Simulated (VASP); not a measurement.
# Dy3TaF2 (P-6m2) in VASP: further runs

Runs on Dy3TaF2. Level: PBE. Tasks: single point.

Everything below comes from runs of VASP 6.6.1. Logs are shortened: lines on timing, memory, paths and dates and some standing lists are left out, and cuts for length are marked.

**1. The cell of the first run**

Symmetry: P-6m2, No. 187, hexagonal system. The conventional cell has a = 4.078 Å, b = 4.078 Å, c = 8.022 Å, α = 90.00°, β = 90.00°, γ = 120.00°. Dy (site symmetry -6m2) has 3 Dy at 2.35 Å and 6 F at 3.13 Å within 3.2 Å. Within 3.1 Å of Dy (site symmetry -6m2) lie 3 Ta at 2.35 Å and 6 F at 3.06 Å. Within 3.2 Å of Dy (site symmetry -6m2) lie 3 Dy at 2.35 Å and 6 F at 3.13 Å. Ta (site symmetry -6m2) has 3 Dy at 2.35 Å and 6 F at 3.06 Å within 3.1 Å. Within 4.2 Å of F (site symmetry 3m) lie 9 Dy at 3.06 to 3.13 Å and 3 Ta at 3.06 Å and 8 F at 3.90 to 4.13 Å.

The cell was built from a structure type or drawn by symmetry, and may not be a known phase.

**2. Single point, PBE**

Input file INCAR:

```
PREC = Accurate
ENCUT = 600
EDIFF = 1E-6
ISMEAR = 0
SIGMA = 0.1
LREAL = F
LASPH = T
NELM = 200
ALGO = Normal
ISIF = 2
LWAVE = F
LCHARG = F
GGA = PE
NBANDS = 35
GGA_COMPAT = F
LMAXMIX = 6
```

Input file KPOINTS:

```
regular mesh
0
Gamma
  6 6 2
```

Input file POSCAR:

```
Dy3TaF2
1.0
    4.0782135600      0.0000000000      0.0000000000
   -2.0391067800      3.5318365500      0.0000000000
    0.0000000000      0.0000000000      8.0220149500
Dy Ta F
3 1 2
Direct
    0.6666666700      0.3333333300      0.5000000000
    0.0000000000      0.0000000000      0.0000000000
    0.0000000000      0.0000000000      0.5000000000
    0.6666666700      0.3333333300      0.0000000000
    0.3333333300      0.6666666700      0.2428220100
    0.3333333300      0.6666666700      0.7571779900
```

Potentials or basis: VASP PAW PBE potentials, release 64 (Dy_3, Ta_pv, F), 4f in core.

Run with:

```console
$ cat potpaw_PBE.64/Dy_3/POTCAR potpaw_PBE.64/Ta_pv/POTCAR potpaw_PBE.64/F/POTCAR > POTCAR
$ mpirun -np 1 vasp_std > vasp.out
```

OUTCAR:

```text
PREC = Accurate
   ENCUT = 600
   EDIFF = 1E-6
   ISMEAR = 0
   LREAL = F
   LASPH = T
   NELM = 200
   ISIF = 2
   GGA = PE

 ion  position               nearest neighbor table
   1  0.667  0.333  0.500-   3 2.35   3 2.35   3 2.35
   2  0.000  0.000  0.000-   4 2.35   4 2.35   4 2.35
   3  0.000  0.000  0.500-   1 2.35   1 2.35   1 2.35
   4  0.667  0.333  0.000-   2 2.35   2 2.35   2 2.35
   5  0.333  0.667  0.243-
   6  0.333  0.667  0.757-

  LATTYP: Found a hexagonal cell.
 ALAT       =     4.0782135600
 C/A-ratio  =     1.9670414097

  Lattice vectors:

 A1 = (   4.0782135600,   0.0000000000,   0.0000000000)
 A2 = (  -2.0391067800,   3.5318365500,   0.0000000000)
 A3 = (   0.0000000000,   0.0000000000,   8.0220149500)

Analysis of symmetry for initial positions (statically):
=====================================================================
 Subroutine PRICEL returns:
 Original cell was already a primitive cell.

 Routine SETGRP: Setting up the symmetry group for a
 hexagonal supercell.

 Subroutine GETGRP returns: Found 12 space group operations
 (whereof 12 operations were pure point group operations)
 out of a pool of 24 trial point group operations.

The static configuration has the point symmetry D_3h.

Analysis of symmetry for dynamics (positions and initial velocities):
=====================================================================
 Subroutine PRICEL returns:
 Original cell was already a primitive cell.

 Routine SETGRP: Setting up the symmetry group for a
 hexagonal supercell.

 Subroutine GETGRP returns: Found 12 space group operations
 (whereof 12 operations were pure point group operations)
 out of a pool of 24 trial point group operations.

The dynamic configuration has the point symmetry D_3h.

 Subroutine INISYM returns: Found 12 space group operations
 (whereof 12 operations are pure point group operations),
 and found     1 'primitive' translations

----------------------------------------------------------------------------------------

                                     Primitive cell

  volume of cell :     115.5458

  direct lattice vectors                    reciprocal lattice vectors
     4.078213560  0.000000000  0.000000000     0.245205403  0.141569405  0.000000000
    -2.039106780  3.531836550  0.000000000     0.000000000  0.283138811  0.000000000
     0.000000000  0.000000000  8.022014950     0.000000000  0.000000000  0.124656960

  length of vectors
     4.078213560  4.078213564  8.022014950     0.283138811  0.283138811  0.124656960

  position of ions in fractional coordinates (direct lattice)
     0.666666670  0.333333330  0.500000000
     0.000000000  0.000000000  0.000000000
     0.000000000  0.000000000  0.500000000
     0.666666670  0.333333330  0.000000000
     0.333333330  0.666666670  0.242822010
     0.333333330  0.666666670  0.757177990

  ion indices of the primitive-cell ions
   primitive index   ion index
                 1           1
                 2           2
                 3           3
                 4           4
                 5           5
                 6           6

----------------------------------------------------------------------------------------

 KPOINTS: regular mesh

Automatic generation of k-mesh.
 Grid dimensions read from file:
 generate k-points for:    6    6    2

 Generating k-lattice:

  Cartesian coordinates                     Fractional coordinates (reciprocal lattice)
     0.040867567  0.023594901  0.000000000     0.166666667 -0.000000000  0.000000000
     0.000000000  0.047189802  0.000000000     0.000000000  0.166666667  0.000000000
     0.000000000  0.000000000  0.062328480     0.000000000  0.000000000  0.500000000

  Length of vectors
     0.047189802  0.047189802  0.062328480

  Shift w.r.t. Gamma in fractional coordinates (k-lattice)
     0.000000000  0.000000000  0.000000000

 Subroutine IBZKPT returns following result:
 ===========================================

 Found     14 irreducible k-points:

 Following reciprocal coordinates:
            Coordinates               Weight
  0.000000  0.000000  0.000000      1.000000
  0.166667  0.000000  0.000000      6.000000
  0.333333  0.000000  0.000000      6.000000
  0.500000  0.000000  0.000000      3.000000
  0.166667  0.166667  0.000000      6.000000
  0.333333  0.166667  0.000000     12.000000
  0.333333  0.333333  0.000000      2.000000
  0.000000  0.000000  0.500000      1.000000
  0.166667  0.000000  0.500000      6.000000
  0.333333  0.000000  0.500000      6.000000
  0.500000  0.000000  0.500000      3.000000
  0.166667  0.166667  0.500000      6.000000
  0.333333  0.166667  0.500000     12.000000
  0.333333  0.333333  0.500000      2.000000
   k-points           NKPTS =     14   k-points in BZ     NKDIM =     14   number of bands    NBANDS=     35
   number of dos      NEDOS =    301   number of ions     NIONS =      6
   total plane-waves  NPLWV =  82944
   dimension x,y,z NGX =    36 NGY =   36 NGZ =   64
   dimension x,y,z NGXF=    72 NGYF=   72 NGZF=  128
   ions per type =               3   1   2
   NGX,Y,Z   is equivalent  to a cutoff of  14.68, 14.68, 13.26 a.u.
   NGXF,Y,Z  is equivalent  to a cutoff of  29.35, 29.35, 26.53 a.u.
 SYSTEM =  unknown system
   PREC   = accura    normal or accurate (medium, high low for compatibility)
   ISTART =      0    job   : 0-new  1-cont  2-samecut
   ICHARG =      2    charge: 1-file 2-atom 10-const
   ISPIN  =      1    spin polarized calculation?
   LNONCOLLINEAR =      F non collinear calculations
   LSORBIT =      F    spin-orbit coupling
   LASPH  =      T    aspherical Exc in radial PAW
   ENCUT  =  600.0 eV  44.10 Ry    6.64 a.u.   8.15  8.15 16.02*2*pi/ulx,y,z
   NELM   =    200;   NELMIN=  2; NELMDL= -5     # of ELM steps
   EDIFF  = 0.1E-05   stopping-criterion for ELM
   LREAL  =      F    real-space projection
   EDIFFG = 0.1E-04   stopping-criterion for IOM
   NSW    =      0    number of steps for IOM
   IBRION =     -1    ionic relax: 0-MD 1-quasi-New 2-CG
   NFREE  =      0    steps in history (QN), initial steepest desc. (CG)
   ISIF   =      2    stress and relaxation
   ISYM   =      2    0-nonsym 1-usesym 2-fastsym
   POTIM  = 0.5000    time-step for ionic-motion
   TEBEG  =    0.0;   TEEND  =   0.0 temperature during run
   PSTRESS=    0.0 pullay stress
   NELECT =      52.0000    total number of electrons
   NUPDOWN=      -1.0000    fix difference up-down
   EMIN   =  10.00;   EMAX   =-10.00  energy-range for DOS
   EFERMI =   0.00;   METHOD = LEGACY
   ISMEAR =     0;   SIGMA  =   0.10  broadening in eV -4-tet -1-fermi 0-gaus
   EFERMI_NEDOS =   21; number of points for ismear=-14 and -15
   IALGO  =     38    algorithm
   IMIX   =      4    mixing-type and parameters
     AMIX     =   0.40;   BMIX     =  1.00
     AMIX_MAG =   1.60;   BMIX_MAG =  1.00
  volume/ion in A,a.u.               =      19.26       129.96
  Fermi-wavevector in a.u.,A,eV,Ry     =   1.254560  2.370774 21.414476  1.573920
  Thomas-Fermi vector in A             =   2.388359
   LORBIT       =      0    0 simple, 1 ext, 2 COOP (PROOUT), +10 PAW based schemes
   GGA     = PE    functional components
   LHFCALC =     F    Hartree Fock is set to
   AEXX    =    0.0000 exact exchange contribution
   IVDW    =     0    specifies the selected vdW correction
   LEPSILON=     F    determine dielectric tensor
   LRPA    =     F    only Hartree local field effects (RPA)
 non-spin polarized calculation
 Gauss-broadening in eV      SIGMA  =   0.10
  energy-cutoff  :      600.00
  volume of cell :      115.55
 maximum number of plane-waves:      3874
 NGX is ok and might be reduce to    36
   NGX = 17   NGY = 17   NGZ = 33

 number of electron      51.9999996 magnetization

 Free energy of the ion-electron system (eV)
  ---------------------------------------------------
  ext. energy  EPLUGINS =         0.00000000
  ---------------------------------------------------
  free energy    TOTEN  =       -18.69847931 eV

  energy without entropy =      -18.66552577  energy(sigma->0) =      -18.68200254

 E-fermi :   3.7449     XC(G=0): -10.5625

 val. band max:        3.7301781556   @ k =   0.5000   0.0000   0.0000
 cond. band min:       3.7449564684   @ k =   0.0000   0.0000   0.5000
 fundamental gap:      0.0147783128
 Fermi energy:         3.7449026335

 k-point     1 :       0.0000    0.0000    0.0000
  band No.  band energies     occupation
      1     -30.7824      2.00000
      2     -30.7824      2.00000
      3     -30.3297      2.00000
      4     -22.6306      2.00000
      5     -22.6306      2.00000
      6     -20.5783      2.00000
[... 27 lines left out ...]
     34       7.5131      0.00000
     35       7.5131      0.00000

 k-point     2 :       0.1667    0.0000    0.0000
  band No.  band energies     occupation
      1     -30.7993      2.00000
      2     -30.7338      2.00000
      3     -30.3253      2.00000
      4     -22.7414      2.00000
      5     -22.4185      2.00000
      6     -20.4687      2.00000
[... 27 lines left out ...]
     34       7.4632      0.00000
     35       8.2997      0.00000

 k-point     3 :       0.3333    0.0000    0.0000
  band No.  band energies     occupation
      1     -30.8328      2.00000
      2     -30.6357      2.00000
      3     -30.3164      2.00000
      4     -22.9406      2.00000
      5     -21.9398      2.00000
      6     -20.1754      2.00000
[... 27 lines left out ...]
     34       7.0024      0.00000
     35       8.3793      0.00000
[... 343 lines left out ...]
 k-point    13 :       0.3333    0.1667    0.5000
  band No.  band energies     occupation
      1     -30.8702      2.00000
      2     -30.5641      2.00000
      3     -30.3120      2.00000
      4     -23.1458      2.00000
      5     -21.3486      2.00000
      6     -19.9328      2.00000
[... 27 lines left out ...]
     34       6.4252      0.00000
     35       7.4528      0.00000

 k-point    14 :       0.3333    0.3333    0.5000
  band No.  band energies     occupation
      1     -30.8970      2.00000
      2     -30.5189      2.00000
      3     -30.3098      2.00000
      4     -23.2795      2.00000
      5     -20.3463      2.00000
      6     -20.2911      2.00000
[... 27 lines left out ...]
     34       6.2508      0.00000
     35       6.9791      0.00000

------------------------ aborting loop because EDIFF is reached ----------------------------------------

  FORCE on cell =-STRESS in cart. coord.  units (eV):
  Direction    XX          YY          ZZ          XY          YZ          ZX
  --------------------------------------------------------------------------------------
  -------------------------------------------------------------------------------------
  Total       25.7440329     25.7440330     -5.1228829      0.0000000      0.0000000      0.0000000
  in kB      356.9711647    356.9711657    -71.0347711      0.0000000      0.0000000      0.0000000
  external PRESSURE =     214.3025198 kB  Pullay stress =       0.0000000 kB

 VOLUME and BASIS-vectors are now :
 -----------------------------------------------------------------------------
  energy-cutoff  :      600.00
  volume of cell :      115.55
      direct lattice vectors                 reciprocal lattice vectors
     4.078213560  0.000000000  0.000000000     0.245205403  0.141569405  0.000000000
    -2.039106780  3.531836550  0.000000000     0.000000000  0.283138811  0.000000000
     0.000000000  0.000000000  8.022014950     0.000000000  0.000000000  0.124656960

 POSITION                                       TOTAL-FORCE (eV/Angst)
 -----------------------------------------------------------------------------------
      2.03911      1.17728      4.01101         0.000000      0.000000     -0.000000
      0.00000      0.00000      0.00000        -0.000000      0.000000     -0.000000
      0.00000      0.00000      4.01101        -0.000000      0.000000     -0.000000
      2.03911      1.17728      0.00000        -0.000000      0.000000     -0.000000
     -0.00000      2.35456      1.94792        -0.000000      0.000000      0.326853
     -0.00000      2.35456      6.07409         0.000000     -0.000000     -0.326853
 -----------------------------------------------------------------------------------
    total drift:                                0.000071     -0.000041     -0.000000

  FREE ENERGIE OF THE ION-ELECTRON SYSTEM (eV)
  ---------------------------------------------------
  free  energy   TOTEN  =       -18.6984793144 eV

  energy  without entropy=      -18.6655257738  energy(sigma->0) =      -18.68200254
```

Run time: 45 s. Hardware: 1 thread of Intel Xeon 6975P-C (Granite Rapids), shared host; peak memory 0.29 GiB.

What came out:

* Free energy: -18.6985 eV
* Pressure: 21.4 GPa
* Largest force: 0.327 eV/Å
* Band gap on the k mesh: zero (bands 26 and 27 overlap by 0.93 eV)

Forces in eV/Å, atoms in the order of the input:
```
Dy   0.000  0.000  0.000
Dy   0.000  0.000  0.000
Dy   0.000  0.000  0.000
Ta   0.000  0.000  0.000
F    0.000  0.000  0.327
F    0.000  0.000 -0.327
```

Levels at points of the mesh, in eV from the Fermi level:
```
           k point  band 23  band 24  band 25  band 26  band 27  band 28  band 29  band 30
(0.00, 0.00, 0.00)    -0.96    -0.63    -0.63     0.30     0.30     1.35     1.62     1.62
(0.50, 0.00, 0.00)    -0.79    -0.68    -0.66    -0.46    -0.45    -0.01     0.81     1.03
(0.00, 0.00, 0.50)    -1.10    -0.97    -0.40    -0.40     0.00     0.00     1.64     1.64
(0.50, 0.00, 0.50)    -0.87    -0.77    -0.37    -0.35    -0.20    -0.12     0.77     0.98
```

Caveat: the k points lie up to 0.39 Å⁻¹ apart, too coarse for converged energies and pressures of a metal; spin-orbit coupling is left out, which moves the levels of the heavy elements; the 4f electrons are frozen in the core, so they carry no moment and show no levels; the run has no spin polarisation.

(Part 1 of 2 ends here.)
